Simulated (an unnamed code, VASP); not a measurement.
**Two plane-wave programs on Si**

```
Si
1.0
    -5.25872   -0.03371    0.57224
     0.04556    4.94807    0.65310
     1.84286   -1.86022   -5.10219
Si
8
Direct
  0.67647 0.93551 0.49668
  0.67634 0.43552 0.49665
  0.17643 0.43575 0.49666
  0.17609 0.93567 0.49650
  0.69852 0.68924 0.00325
  0.69864 0.18925 0.00335
  0.19866 0.18950 0.00336
  0.19885 0.68956 0.00354
```

Change from the starting cell: cell x4, atoms moved at random (sigma 0.15 Å) and cell strained at random (1.5 %), then relaxed without symmetry.

Alike in both runs: functional PBE; k mesh 4 × 4 × 4; occupations gaussian, width 0.2 eV; no spin polarisation.

The unnamed code relaxed the structure, and its values are those at the end. VASP's run is a single point on that final structure, the one shown.

```csv
,VASP,unnamed code
version,VASP 6.6.1,unnamed code
potentials or method,"VASP PAW PBE potentials, release 64 (Si)","scalar-relativistic, plane waves, PAW"
plane-wave cutoff (eV),520,420
valence electrons in the cell,32,32
```

|  | VASP | unnamed code | unnamed code less VASP |
| --- | --- | --- | --- |
| gap on the k mesh at the Fermi level (eV) | none | none | - |
| pressure (GPa) | 0.0 | 0.0 | +0.05 |

A gap of «none» marks a metal or a gap that the smearing closes. The functional is the same, so the differences come from potentials, cutoffs and numerics.

How long it took:

- unnamed code: 167 s of wall time on 1 thread of an Arm Neoverse V1, started by `dft run input.yaml --threads 1 --pin off --max-ram 2560MiB --backend cpu --events-out ev --progress --plain --runs-dir out`.

Each run was timed once on a shared host, so it is rough. The unnamed code's time covers its whole relaxation, of 15 steps. The unnamed code was a development build.
